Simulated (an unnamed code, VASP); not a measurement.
Two plane-wave programs on B2N

```
B N
1.0
     2.51344    0.00000    0.00000
    -1.25672    2.17670    0.00000
     0.00000    0.00000    5.11391
B N
2 1
Direct
  0.33333 0.66667 0.15713
  0.66667 0.33333 0.48380
  0.33333 0.66667 0.49898
```

Alike in both runs: functional PBE; k mesh 9 × 9 × 4; occupations gaussian, width 0.2 eV; no spin polarisation.

The unnamed code relaxed the structure, and its values are those at the end. VASP's run is a single point on that final structure, the one shown.

```csv
,VASP,unnamed code
version,VASP 6.6.1,unnamed code
potentials or method,"VASP PAW PBE potentials, release 64 (B, N), cutoff 600 eV","scalar-relativistic, plane waves, PAW"
valence electrons in the cell,11,11
```

```csv
,VASP,unnamed code,unnamed code less VASP
gap on the k mesh at the Fermi level (eV),none,none,-
pressure (GPa),0.4,0.4,+0.06
rms of the force components (eV/Å),0.013,0.013,+0.0006
```

A gap of «none» marks a metal or a gap that the smearing closes. The functional is the same, so the differences come from potentials, cutoffs and numerics.

Cost of the runs:

- unnamed code: 4.5 s of wall time on 1 thread of an AMD EPYC 9R45 (Zen 5), started by `dft run input.yaml --threads 1 --pin off --max-ram 2560MiB --backend cpu --events-out ev --progress --plain --runs-dir out`.

Each time is that of a single run on a shared host, so it is rough. The unnamed code's time covers its whole relaxation, of 8 steps. The unnamed code was a development build. These times show the scale of the cost.
